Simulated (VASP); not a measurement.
# Ta2SiN2 (I4/mmm) in VASP: a series of runs

The runs below take Ta2SiN2 through single point, with PBE.

All numbers are computed with VASP 6.6.1; they aren't measurements. Logs are shortened: lines on timing, memory, paths and dates and some standing lists are left out, and cuts for length are marked.

### 1 The cell of the first run

Symmetry: I4/mmm, No. 139, tetragonal system. Conventional cell: a = 3.501 Å, b = 3.501 Å, c = 10.949 Å, α = 90.00°, β = 90.00°, γ = 90.00°. Ta (site symmetry 4mm) has 4 N at 2.07 Å within 2.7 Å. Within 3.9 Å of Si (site symmetry 4/mmm) lie 10 Ta at 2.96 to 3.85 Å and 8 N at 3.25 Å and 4 Si at 3.50 Å. Within 2.7 Å of N (site symmetry -4m2) lie 4 Ta at 2.07 Å and 4 N at 2.48 Å.

### 2 Single point, PBE

File INCAR:

```
SYSTEM = Ta2SiN2
PREC     = Accurate       ! precision mode
ENCUT    = 600            ! plane-wave cutoff, eV
EDIFF    = 1E-6           ! SCF threshold, eV
ISMEAR   = 0              ! smearing method
SIGMA    = 0.15           ! smearing width, eV
LREAL    = .FALSE.        ! projectors in reciprocal space
LASPH    = .TRUE.         ! aspherical terms in the spheres
NELM     = 120            ! most SCF steps
ALGO     = Normal         ! electronic algorithm
ISIF     = 2              ! what is computed and relaxed
LWAVE    = .FALSE.        ! write WAVECAR
LCHARG   = .FALSE.        ! write CHGCAR
GGA      = PE             ! functional
NBANDS   = 26             ! bands
GGA_COMPAT= .FALSE.
```

File KPOINTS:

```
regular mesh
0
G
  5 5 5
  0 0 0
```

File POSCAR:

```
Ta2SiN2
1.0
   -1.7502925357      1.7502925357      5.4743150730
    1.7502925357     -1.7502925357      5.4743150730
    1.7502925357      1.7502925357     -5.4743150730
Ta Si N
2 1 2
Direct
    0.3513924723      0.3513924723      0.0000000000
    0.6486075277      0.6486075277      0.0000000000
    0.0000000000      0.0000000000      0.0000000000
    0.7500000000      0.2500000000      0.5000000000
    0.2500000000      0.7500000000      0.5000000000
```

Potentials or basis: VASP PAW PBE potentials, release 64 (Ta_pv, Si, N).

Started as:

```sh
$ cat potpaw_PBE.64/Ta_pv/POTCAR potpaw_PBE.64/Si/POTCAR potpaw_PBE.64/N/POTCAR > POTCAR
$ mpirun -np 1 vasp_std > vasp.out
```

OUTCAR:

```text
SYSTEM = Ta2SiN2
   PREC = Accurate
   ENCUT = 600
   EDIFF = 1E-6
   ISMEAR = 0
   LREAL = .FALSE.
   LASPH = .TRUE.
   NELM = 120
   ISIF = 2
   GGA = PE

 ion  position               nearest neighbor table
   1  0.351  0.351  0.000-   4 2.07   5 2.07   5 2.07   4 2.07   3 2.96   3 2.96   3 2.96   3 2.96
                             2 3.25   2 3.33   2 3.33   2 3.33   2 3.33
   2  0.649  0.649  0.000-   5 2.07   4 2.07   4 2.07   5 2.07   3 2.96   3 2.96   3 2.96   3 2.96
                             1 3.25   1 3.33   1 3.33   1 3.33   1 3.33
   3  0.000  0.000  0.000-   2 2.96   2 2.96   2 2.96   1 2.96   2 2.96   1 2.96   1 2.96   1 2.96

   4  0.750  0.250  0.500-   1 2.07   2 2.07   1 2.07   2 2.07
   5  0.250  0.750  0.500-   1 2.07   2 2.07   1 2.07   2 2.07

  LATTYP: Found a body centered tetragonal cell.
 ALAT       =     3.5005850714
 C/A-ratio  =     3.1276572123

  Lattice vectors:

 A1 = (  -1.7502925357,   1.7502925357,   5.4743150730)
 A2 = (   1.7502925357,  -1.7502925357,   5.4743150730)
 A3 = (   1.7502925357,   1.7502925357,  -5.4743150730)

Analysis of symmetry for initial positions (statically):
=====================================================================
 Subroutine PRICEL returns:
 Original cell was already a primitive cell.

 Routine SETGRP: Setting up the symmetry group for a
 body centered tetragonal supercell.

 Subroutine GETGRP returns: Found 16 space group operations
 (whereof 16 operations were pure point group operations)
 out of a pool of 16 trial point group operations.

The static configuration has the point symmetry D_4h.

Analysis of symmetry for dynamics (positions and initial velocities):
=====================================================================
 Subroutine PRICEL returns:
 Original cell was already a primitive cell.

 Routine SETGRP: Setting up the symmetry group for a
 body centered tetragonal supercell.

 Subroutine GETGRP returns: Found 16 space group operations
 (whereof 16 operations were pure point group operations)
 out of a pool of 16 trial point group operations.

The dynamic configuration has the point symmetry D_4h.

 Subroutine INISYM returns: Found 16 space group operations
 (whereof 16 operations are pure point group operations),
 and found     1 'primitive' translations

----------------------------------------------------------------------------------------

                                     Primitive cell

  volume of cell :      67.0828

  direct lattice vectors                    reciprocal lattice vectors
    -1.750292536  1.750292536  5.474315073     0.000000000  0.285666533  0.091335627
     1.750292536 -1.750292536  5.474315073     0.285666533  0.000000000  0.091335627
     1.750292536  1.750292536 -5.474315073     0.285666533  0.285666533  0.000000000

  length of vectors
     6.007925885  6.007925885  6.007925885     0.299912595  0.299912595  0.403993485

  position of ions in fractional coordinates (direct lattice)
     0.351392472  0.351392472  0.000000000
     0.648607528  0.648607528  0.000000000
     0.000000000  0.000000000  0.000000000
     0.750000000  0.250000000  0.500000000
     0.250000000  0.750000000  0.500000000

  ion indices of the primitive-cell ions
   primitive index   ion index
                 1           1
                 2           2
                 3           3
                 4           4
                 5           5

----------------------------------------------------------------------------------------

 KPOINTS: regular mesh

Automatic generation of k-mesh.
 Grid dimensions read from file:
 generate k-points for:    5    5    5

 Generating k-lattice:

  Cartesian coordinates                     Fractional coordinates (reciprocal lattice)
     0.000000000  0.057133307  0.018267125     0.200000000 -0.000000000  0.000000000
     0.057133307  0.000000000  0.018267125    -0.000000000  0.200000000  0.000000000
     0.057133307  0.057133307  0.000000000     0.000000000  0.000000000  0.200000000

  Length of vectors
     0.059982519  0.059982519  0.080798697

  Shift w.r.t. Gamma in fractional coordinates (k-lattice)
     0.000000000  0.000000000  0.000000000

 Subroutine IBZKPT returns following result:
 ===========================================

 Found     18 irreducible k-points:

 Following reciprocal coordinates:
            Coordinates               Weight
  0.000000  0.000000  0.000000      1.000000
  0.200000  0.000000  0.000000      8.000000
  0.400000 -0.000000  0.000000      8.000000
  0.200000  0.200000  0.000000      8.000000
  0.400000  0.200000  0.000000     16.000000
 -0.400000  0.200000 -0.000000     16.000000
[... 10 lines left out ...]
 -0.400000  0.400000  0.400000      4.000000
 -0.400000 -0.400000  0.400000      2.000000
   k-points           NKPTS =     18   k-points in BZ     NKDIM =     18   number of bands    NBANDS=     26
   number of dos      NEDOS =    301   number of ions     NIONS =      5
   total plane-waves  NPLWV = 110592
   dimension x,y,z NGX =    48 NGY =   48 NGZ =   48
   dimension x,y,z NGXF=    96 NGYF=   96 NGZF=   96
   ions per type =               2   1   2
   NGX,Y,Z   is equivalent  to a cutoff of  13.28, 13.28, 13.28 a.u.
   NGXF,Y,Z  is equivalent  to a cutoff of  26.56, 26.56, 26.56 a.u.
 SYSTEM =  Ta2SiN2
   PREC   = accura    normal or accurate (medium, high low for compatibility)
   ISTART =      0    job   : 0-new  1-cont  2-samecut
   ICHARG =      2    charge: 1-file 2-atom 10-const
   ISPIN  =      1    spin polarized calculation?
   LNONCOLLINEAR =      F non collinear calculations
   LSORBIT =      F    spin-orbit coupling
   LASPH  =      T    aspherical Exc in radial PAW
   ENCUT  =  600.0 eV  44.10 Ry    6.64 a.u.  12.00 12.00 12.00*2*pi/ulx,y,z
   NELM   =    120;   NELMIN=  2; NELMDL= -5     # of ELM steps
   EDIFF  = 0.1E-05   stopping-criterion for ELM
   LREAL  =      F    real-space projection
   EDIFFG = 0.1E-04   stopping-criterion for IOM
   NSW    =      0    number of steps for IOM
   IBRION =     -1    ionic relax: 0-MD 1-quasi-New 2-CG
   NFREE  =      0    steps in history (QN), initial steepest desc. (CG)
   ISIF   =      2    stress and relaxation
   ISYM   =      2    0-nonsym 1-usesym 2-fastsym
   POTIM  = 0.5000    time-step for ionic-motion
   TEBEG  =    0.0;   TEEND  =   0.0 temperature during run
   PSTRESS=    0.0 pullay stress
   NELECT =      36.0000    total number of electrons
   NUPDOWN=      -1.0000    fix difference up-down
   EMIN   =  10.00;   EMAX   =-10.00  energy-range for DOS
   EFERMI =   0.00;   METHOD = LEGACY
   ISMEAR =     0;   SIGMA  =   0.15  broadening in eV -4-tet -1-fermi 0-gaus
   EFERMI_NEDOS =   21; number of points for ismear=-14 and -15
   IALGO  =     38    algorithm
   IMIX   =      4    mixing-type and parameters
     AMIX     =   0.40;   BMIX     =  1.00
     AMIX_MAG =   1.60;   BMIX_MAG =  1.00
  volume/ion in A,a.u.               =      13.42        90.54
  Fermi-wavevector in a.u.,A,eV,Ry     =   1.330369  2.514032 24.080687  1.769881
  Thomas-Fermi vector in A             =   2.459461
   LORBIT       =      0    0 simple, 1 ext, 2 COOP (PROOUT), +10 PAW based schemes
   GGA     = PE    functional components
   LHFCALC =     F    Hartree Fock is set to
   AEXX    =    0.0000 exact exchange contribution
   IVDW    =     0    specifies the selected vdW correction
   LEPSILON=     F    determine dielectric tensor
   LRPA    =     F    only Hartree local field effects (RPA)
 non-spin polarized calculation
 Gauss-broadening in eV      SIGMA  =   0.15
  energy-cutoff  :      600.00
  volume of cell :       67.08
 maximum number of plane-waves:      2251
   NGX = 23   NGY = 23   NGZ = 23

 number of electron      36.0000002 magnetization

 Free energy of the ion-electron system (eV)
  ---------------------------------------------------
  ext. energy  EPLUGINS =         0.00000000
  ---------------------------------------------------
  free energy    TOTEN  =       -48.14805322 eV

  energy without entropy =      -48.11722133  energy(sigma->0) =      -48.13263728

 E-fermi :   6.8390     XC(G=0): -11.9264

 val. band max:        6.8268095650   @ k =  -0.4000   0.2000  -0.0000
 cond. band min:       6.8533891335   @ k =   0.4000   0.2000   0.0000
 fundamental gap:      0.0265795685
 Fermi energy:         6.8390153520

 k-point     1 :       0.0000    0.0000    0.0000
  band No.  band energies     occupation
      1     -28.6266      2.00000
      2     -28.5355      2.00000
      3     -28.5355      2.00000
      4     -28.4369      2.00000
      5     -28.4369      2.00000
      6     -28.2668      2.00000
[... 18 lines left out ...]
     25      11.5387      0.00000
     26      11.5387      0.00000

 k-point     2 :       0.2000    0.0000    0.0000
  band No.  band energies     occupation
      1     -28.6345      2.00000
      2     -28.5914      2.00000
      3     -28.5226      2.00000
      4     -28.4571      2.00000
      5     -28.4425      2.00000
      6     -28.2807      2.00000
[... 18 lines left out ...]
     25      11.9316      0.00000
     26      12.2946      0.00000

 k-point     3 :       0.4000   -0.0000    0.0000
  band No.  band energies     occupation
      1     -28.6861      2.00000
      2     -28.6782      2.00000
      3     -28.4926      2.00000
      4     -28.4606      2.00000
      5     -28.4344      2.00000
      6     -28.3202      2.00000
[... 18 lines left out ...]
     25      11.2451      0.00000
     26      12.2410      0.00000

 k-point     4 :       0.2000    0.2000    0.0000
  band No.  band energies     occupation
      1     -28.6337      2.00000
      2     -28.6067      2.00000
      3     -28.5547      2.00000
      4     -28.4672      2.00000
      5     -28.4508      2.00000
      6     -28.3050      2.00000
[... 18 lines left out ...]
     25      11.1990      0.00000
     26      12.5593      0.00000

 k-point     5 :       0.4000    0.2000    0.0000
  band No.  band energies     occupation
      1     -28.6865      2.00000
      2     -28.6805      2.00000
      3     -28.5334      2.00000
      4     -28.4891      2.00000
      5     -28.4284      2.00000
      6     -28.3410      2.00000
[... 18 lines left out ...]
     25      11.3850      0.00000
     26      12.0823      0.00000

 k-point     6 :      -0.4000    0.2000   -0.0000
  band No.  band energies     occupation
      1     -28.6948      2.00000
      2     -28.6765      2.00000
      3     -28.5231      2.00000
      4     -28.4964      2.00000
      5     -28.4501      2.00000
      6     -28.3175      2.00000
[... 253 lines left out ...]
 k-point    15 :      -0.2000   -0.4000    0.2000
  band No.  band energies     occupation
      1     -28.6056      2.00000
      2     -28.5929      2.00000
      3     -28.5283      2.00000
      4     -28.4394      2.00000
      5     -28.4366      2.00000
      6     -28.3280      2.00000
[... 18 lines left out ...]
     25      11.7992      0.00000
     26      12.0846      0.00000

 k-point    16 :      -0.2000   -0.2000    0.2000
  band No.  band energies     occupation
      1     -28.5988      2.00000
      2     -28.5392      2.00000
      3     -28.5392      2.00000
      4     -28.4331      2.00000
      5     -28.4331      2.00000
      6     -28.2964      2.00000
[... 18 lines left out ...]
     25      11.6269      0.00000
     26      12.3018      0.00000

 k-point    17 :      -0.4000    0.4000    0.4000
  band No.  band energies     occupation
      1     -28.6061      2.00000
      2     -28.5705      2.00000
      3     -28.5315      2.00000
      4     -28.4333      2.00000
      5     -28.4102      2.00000
      6     -28.3804      2.00000
[... 18 lines left out ...]
     25      12.0088      0.00000
     26      12.5596      0.00000

 k-point    18 :      -0.4000   -0.4000    0.4000
  band No.  band energies     occupation
      1     -28.5447      2.00000
      2     -28.5447      2.00000
      3     -28.5357      2.00000
      4     -28.4275      2.00000
      5     -28.4275      2.00000
      6     -28.3625      2.00000
[... 18 lines left out ...]
     25      11.7438      0.00000
     26      13.6541      0.00000

------------------------ aborting loop because EDIFF is reached ----------------------------------------

  FORCE on cell =-STRESS in cart. coord.  units (eV):
  Direction    XX          YY          ZZ          XY          YZ          ZX
  --------------------------------------------------------------------------------------
  -------------------------------------------------------------------------------------
  Total        0.1871885      0.1871885     -0.0781951      0.0000000      0.0000000      0.0000000
  in kB        4.4707324      4.4707324     -1.8675786      0.0000000      0.0000000      0.0000000
  external PRESSURE =       2.3579621 kB  Pullay stress =       0.0000000 kB

 VOLUME and BASIS-vectors are now :
 -----------------------------------------------------------------------------
  energy-cutoff  :      600.00
  volume of cell :       67.08
      direct lattice vectors                 reciprocal lattice vectors
    -1.750292536  1.750292536  5.474315073     0.000000000  0.285666533  0.091335627
     1.750292536 -1.750292536  5.474315073     0.285666533  0.000000000  0.091335627
     1.750292536  1.750292536 -5.474315073     0.285666533  0.285666533  0.000000000

 POSITION                                       TOTAL-FORCE (eV/Angst)
 -----------------------------------------------------------------------------------
      0.00000      0.00000      3.84727        -0.000000     -0.000000      0.129370
      0.00000      0.00000      7.10136        -0.000000     -0.000000     -0.129370
      0.00000      0.00000      0.00000         0.000000      0.000000      0.000000
     -0.00000      1.75029      2.73716         0.000000      0.000000      0.000000
      1.75029     -0.00000      2.73716         0.000000      0.000000      0.000000
 -----------------------------------------------------------------------------------
    total drift:                               -0.000000     -0.000000      0.000000

  FREE ENERGIE OF THE ION-ELECTRON SYSTEM (eV)
  ---------------------------------------------------
  free  energy   TOTEN  =       -48.1480532208 eV

  energy  without entropy=      -48.1172213302  energy(sigma->0) =      -48.13263728
```

Wall time 80 s (1 thread of Intel Xeon (Emerald Rapids), shared host); peak memory 0.34 GiB.

What came out:

```yaml
Free_energy: -48.1481 eV
Pressure: 0.2 GPa
Largest_force: 0.129 eV/Å
Band_gap_on_the_k_mesh: zero (bands 18 and 19 overlap by 1.60 eV)
```

Forces in eV/Å, atoms in the order of the input:
```
Ta   0.000  0.000  0.129
Ta   0.000  0.000 -0.129
Si   0.000  0.000  0.000
N    0.000  0.000  0.000
N    0.000  0.000  0.000
```

Caveat: the k points lie up to 0.38 Å⁻¹ apart, too coarse for converged energies and pressures of a metal; spin-orbit coupling is left out, which moves the levels of the heavy elements.

### 3 Single point, PBE

This run uses another cell than the first one, of 12.82 Å³/atom.

File INCAR:

```
PREC = Accurate ; ENCUT = 600
EDIFF = 1E-6 ; ISMEAR = 0
SIGMA = 0.15 ; LREAL = F
LASPH = T ; NELM = 120
ALGO = Normal ; ISIF = 2
LWAVE = F ; LCHARG = F
GGA = PE ; NBANDS = 26
GGA_COMPAT = F
```

File KPOINTS:

```
Automatic mesh
0
Gamma
  4 4 4
```

File POSCAR:

```
Ta2SiN2
1.0
   -2.1359749039      2.1359749039      3.5119659678
    2.1359749039     -2.1359749039      3.5119659678
    2.1359749039      2.1359749039     -3.5119659678
Ta Si N
2 1 2
Direct
    0.7500000000      0.2500000000      0.5000000000
    0.2500000000      0.7500000000      0.5000000000
    0.0000000000      0.0000000000      0.0000000000
    0.7189687415      0.7189687415      0.0000000000
    0.2810312585      0.2810312585      0.0000000000
```

Potentials or basis: VASP PAW PBE potentials, release 64 (Ta_pv, Si, N).

Started as:

```sh
$ cat potpaw_PBE.64/Ta_pv/POTCAR potpaw_PBE.64/Si/POTCAR potpaw_PBE.64/N/POTCAR > POTCAR
$ mpirun -np 1 vasp_std > vasp.out
```

OUTCAR:

```text
PREC = Accurate
   ENCUT = 600
   EDIFF = 1E-6
   ISMEAR = 0
   LREAL = F
   LASPH = T
   NELM = 120
   ISIF = 2
   GGA = PE

 ion  position               nearest neighbor table
   1  0.750  0.250  0.500-   5 2.15   4 2.15   5 2.15   4 2.15   3 2.77   3 2.77   3 2.77   3 2.77
                             2 3.02   2 3.02   2 3.02   2 3.02   2 3.51   2 3.51
   2  0.250  0.750  0.500-   5 2.15   4 2.15   5 2.15   4 2.15   3 2.77   3 2.77   3 2.77   3 2.77
                             1 3.02   1 3.02   1 3.02   1 3.02   1 3.51   1 3.51
[... 573 lines left out ...]
  -------------------------------------------------------------------------------------
  Total        0.2146384      0.2146384     -0.0061678      0.0000000      0.0000000      0.0000000
  in kB        5.3655637      5.3655637     -0.1541824      0.0000000      0.0000000      0.0000000
  external PRESSURE =       3.5256484 kB  Pullay stress =       0.0000000 kB

 VOLUME and BASIS-vectors are now :
 -----------------------------------------------------------------------------
  energy-cutoff  :      600.00
  volume of cell :       64.09
      direct lattice vectors                 reciprocal lattice vectors
    -2.135974904  2.135974904  3.511965968     0.000000000  0.234085147  0.142370400
     2.135974904 -2.135974904  3.511965968     0.234085147  0.000000000  0.142370400
     2.135974904  2.135974904 -3.511965968     0.234085147  0.234085147  0.000000000

 POSITION                                       TOTAL-FORCE (eV/Angst)
 -----------------------------------------------------------------------------------
      0.00000      2.13597      1.75598        -0.000000     -0.000000     -0.000000
      2.13597      0.00000      1.75598        -0.000000     -0.000000     -0.000000
      0.00000      0.00000      0.00000        -0.000000     -0.000000     -0.000000
      0.00000      0.00000      5.04999         0.000000      0.000000     -0.014404
      0.00000      0.00000      1.97394         0.000000      0.000000      0.014404
 -----------------------------------------------------------------------------------
    total drift:                               -0.000000     -0.000000      0.000000

  FREE ENERGIE OF THE ION-ELECTRON SYSTEM (eV)
  ---------------------------------------------------
  free  energy   TOTEN  =       -47.6622991243 eV

  energy  without entropy=      -47.6320775520  energy(sigma->0) =      -47.64718834
```

It took 43 s on 1 thread of Intel Xeon 8481C, shared host; peak memory 0.25 GiB.

What came out:

* Free energy: -47.6623 eV
* Pressure: 0.4 GPa
* Largest force: 0.014 eV/Å
* Band gap on the k mesh: zero (bands 18 and 19 overlap by 2.34 eV)

Forces in eV/Å, atoms in the order of the input:
```
Ta   0.000  0.000  0.000
Ta   0.000  0.000  0.000
Si   0.000  0.000  0.000
N    0.000  0.000 -0.014
N    0.000  0.000  0.014
```

Levels at points of the mesh, in eV from the Fermi level:
| k point | band 14 | band 15 | band 16 | band 17 | band 18 | band 19 | band 20 | band 21 | band 22 | band 23 |
| --- | --- | --- | --- | --- | --- | --- | --- | --- | --- | --- |
| (0.00, 0.00, 0.00) | -4.23 | -4.23 | -3.58 | -3.00 | -3.00 | 1.70 | 1.70 | 1.98 | 3.18 | 3.46 |
| (0.50, 0.00, 0.00) | -4.92 | -2.52 | -2.42 | -2.14 | -0.64 | 1.61 | 1.87 | 1.95 | 2.05 | 3.34 |
| (0.50, 0.50, 0.00) | -6.05 | -3.55 | -2.23 | -1.49 | 1.27 | 2.39 | 2.47 | 2.60 | 2.99 | 3.22 |
| (0.50, 0.50, 0.50) | -2.98 | -2.98 | -1.86 | -0.79 | -0.79 | -0.76 | -0.76 | -0.12 | 1.79 | 2.20 |

Caveat: the k points lie up to 0.43 Å⁻¹ apart, too coarse for converged energies and pressures of a metal; spin-orbit coupling is left out, which moves the levels of the heavy elements.

The gap in the log of VASP goes by the Fermi energy; the results here count the filled bands.